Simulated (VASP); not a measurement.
Crystal: LaYF6.

```
La Y F
1.0
     2.67126    1.54225    4.55183
    -2.67126    1.54225    4.55183
     0.00000   -3.08451    4.55183
La Y F
1 1 6
Direct
  0.50000 0.50000 0.50000
  0.00000 0.00000 0.00000
  0.67162 0.84246 0.24224
  0.84246 0.24224 0.67162
  0.75776 0.32838 0.15754
  0.15754 0.75776 0.32838
  0.32838 0.15754 0.75776
  0.24224 0.67162 0.84246
```

| Item | Value |
| --- | --- |
| Program | VASP 6.6.1 |
| Task | relaxation of cell and atoms |
| Functional | PBEsol |
| Potentials or basis | VASP PAW PBE potentials, release 64 (La, Y_sv, F) |
| Cutoff | 600 eV |
| k mesh | 6 × 6 × 6 |
| Occupations | fermi-dirac, width 0.03 eV |
| Spin | no spin polarisation |

At the start: pressure 68.5 GPa; volume 14.06 Å³/atom.

Question: How do energy, volume and symmetry change on relaxing?

Answer: Over 32 steps the energy falls by 1010.2 meV/atom and the volume is 20.37 Å³/atom (+44.8 %); space group R-3 (No. 148, to 0.1 Å) before and after.

Step by step:
```
step  energy change (eV)  largest force (eV/Å)  pressure (GPa)  volume (Å³)
   1              0.0000                2.7736           68.50       112.51
   2             -0.5594                1.1474          -23.71       241.59
   3             -8.0289                0.1797           -2.75       165.30
   4             -8.0697                0.0979           -0.99       162.01
   5             -8.0755                0.0665            0.01       160.26
   6             -8.0769                0.0215            0.04       160.29
   7             -8.0773                0.0452            0.06       160.32
   8             -8.0783                0.0369           -0.02       160.51
   9             -8.0794                0.0239           -0.21       161.00
  10             -8.0795                0.0114            0.16       160.45
  11             -8.0797                0.0126            0.01       160.68
  12             -8.0798                0.0115            0.02       160.70
  13             -8.0799                0.0128            0.04       160.77
  14             -8.0801                0.0271            0.07       160.90
  15             -8.0801                0.0258            0.06       160.93
  16             -8.0802                0.0221            0.03       161.02
  17             -8.0803                0.0160           -0.02       161.20
  18             -8.0803                0.0205           -0.12       161.57
  19             -8.0803                0.0156           -0.07       161.40
  20             -8.0804                0.0153           -0.04       161.40
  21             -8.0804                0.0174           -0.01       161.41
  22             -8.0804                0.0262            0.07       161.43
  23             -8.0805                0.0214            0.03       161.42
  24             -8.0806                0.0179            0.04       161.49
  25             -8.0808                0.0122            0.07       161.71
  26             -8.0809                0.0317            0.13       162.13
  27             -8.0810                0.0312            0.11       162.22
  28             -8.0811                0.0293            0.05       162.51
  29             -8.0812                0.0257           -0.07       163.09
  30             -8.0812                0.0266           -0.04       162.93
  31             -8.0812                0.0196           -0.03       162.93
  32             -8.0813                0.0096           -0.01       162.93
```

Final structure:
```cif
data_structure
_symmetry_space_group_name_H-M 'P 1'
_symmetry_Int_Tables_number 1
_cell_length_a 6.2481
_cell_length_b 6.2481
_cell_length_c 6.2481
_cell_angle_alpha 57.591
_cell_angle_beta 57.591
_cell_angle_gamma 57.591
_cell_volume 162.93
loop_
_atom_site_label
_atom_site_type_symbol
_atom_site_fract_x
_atom_site_fract_y
_atom_site_fract_z
_atom_site_occupancy
La1 La 0.50000 0.50000 0.50000 1
Y1 Y 0.00000 0.00000 0.00000 1
F1 F 0.66898 0.84879 0.24120 1
F2 F 0.84879 0.24120 0.66898 1
F3 F 0.75880 0.33102 0.15121 1
F4 F 0.15121 0.75880 0.33102 1
F5 F 0.33102 0.15121 0.75880 1
F6 F 0.24120 0.66898 0.84879 1
```

Caveat: the volume moved by over 15 % at a fixed basis, so the end points are rough; the PAW data sets were made with another functional, which shifts forces and pressure a little.

Cost: the PBEsol cell relaxation behind this (8 atoms in its input) needed 55 min (wall time) on one MPI rank of Intel Xeon 6975P-C (Granite Rapids). The command was `mpirun -np 1 vasp_std > vasp.out`. The host was shared, so the time is rough.
